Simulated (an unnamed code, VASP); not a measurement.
**One calculation of MgZn3Te4, two programs**

Contents of INCAR:

```
ALGO = Normal
EDIFF = 1E-7
EDIFFG = -0.025
ENCUT = 600
GGA = PE
IBRION = 2
ISIF = 3
ISMEAR = 0
LASPH = T
LCHARG = F
LREAL = F
LWAVE = F
NELM = 60
NSW = 80
PREC = Accurate
SIGMA = 0.1
```

File KPOINTS:

```
k-points
0
Gamma
  4 4 1
```

POSCAR

```
MgZn3Te4
1.0
    4.4603582845      0.0291147989      0.0720149926
    0.0291147989      4.5418204465     -0.0488117107
    0.2045410916     -0.1386378064     12.6987913404
Mg Zn Te
1 3 4
Direct
    0.5517253523      0.5210641708      0.0064238163
    0.0230542359     -0.0299553568      0.7485202639
    0.4997981163      0.5305147887      0.4991880279
   -0.0171241064      0.0214123751      0.2357911591
    0.4343609138      0.0568726276      0.3784049790
    0.0248778483      0.4626927594      0.1405112642
    0.4362125299     -0.0340267465      0.8762173122
    0.0470951098      0.4714253817      0.6149431774
```

Input for the unnamed code:

```yaml
crystal:
  lattice:
    - [4.4603582845, 0.0291147989, 0.0720149926]
    - [0.0291147989, 4.5418204465, -0.0488117107]
    - [0.2045410916, -0.1386378064, 12.6987913404]
  atoms:
    - { symbol: Mg, position: [0.5517253523, 0.5210641708, 0.0064238163] }
    - { symbol: Zn, position: [0.0230542359, -0.0299553568, 0.7485202639] }
    - { symbol: Zn, position: [0.4997981163, 0.5305147887, 0.4991880279] }
    - { symbol: Zn, position: [-0.0171241064, 0.0214123751, 0.2357911591] }
    - { symbol: Te, position: [0.4343609138, 0.0568726276, 0.378404979] }
    - { symbol: Te, position: [0.0248778483, 0.4626927594, 0.1405112642] }
    - { symbol: Te, position: [0.4362125299, -0.0340267465, 0.8762173122] }
    - { symbol: Te, position: [0.0470951098, 0.4714253817, 0.6149431774] }
basis:
  ecutwfc: 420
kpoints:
  mp_grid: { grid: [4, 4, 1] }
hamiltonian:
  xc: pbe
scf:
  occupations: { method: gaussian, width: 0.1 }
  lower_state_search: "off"
output:
  forces: true
  stress: true
  eigenvalues: true
relax:
  adjacent_minimum: "off"
  f_tol: 0.025
  max_steps: 60
  cell: { stress_tol: 0.25 }
```

Change from the starting cell: cell x1, atoms moved at random (sigma 0.15 Å) and cell strained at random (1.5 %), then relaxed without symmetry.

Alike in both runs: task relaxation of cell and atoms; functional PBE; k mesh 4 × 4 × 1; occupations gaussian, width 0.1 eV; no spin polarisation.

|  | VASP | unnamed code |
| --- | --- | --- |
| version | VASP 6.6.1 | unnamed code |
| potentials or method | VASP PAW PBE potentials, release 64 (Mg, Zn, Te) | scalar-relativistic, plane waves, PAW |
| plane-wave cutoff (eV) | 600 | 420 |
| valence electrons in the cell | 62 | 110 |

The unnamed code gave:

* gap on the k mesh at the Fermi level, each at its own relaxed structure (eV): 1.26
* relaxed volume (Å³/atom): 30.76
* relaxed length of the cell vector where the two differ most in proportion (Å): 4.440

Task: What did VASP give for the same quantities?

Result: gap on the k mesh at the Fermi level, each at its own relaxed structure (eV): 1.26; relaxed volume (Å³/atom): 30.78; relaxed length of the cell vector where the two differ most in proportion (Å): 4.442.

VASP's potentials hold 62 valence electrons a cell and the unnamed code's 110, so a difference there can come from the potentials and not from the codes.

The k mesh is coarse, so the values compare programs but aren't converged. Neither program's run includes spin-orbit coupling.

How long it took:

|  | unnamed code | VASP |
| --- | --- | --- |
| wall time | 20 s | not given |
| run on | 4 threads | 1 core |
| processor | Intel Xeon 6975P-C (Granite Rapids) | Intel Xeon 8259CL |
| launch command | `dft run input.yaml --threads 4 --pin off --max-ram 8192MiB --backend cpu --events-out ev --progress --plain --runs-dir out` | `mpirun -np 1 vasp_std > vasp.out` |

Each run was timed once on a host shared with other jobs, which can slow it. The unnamed code's time covers its whole relaxation, of 6 steps. The unnamed code was a development build. These times show the scale of the cost.
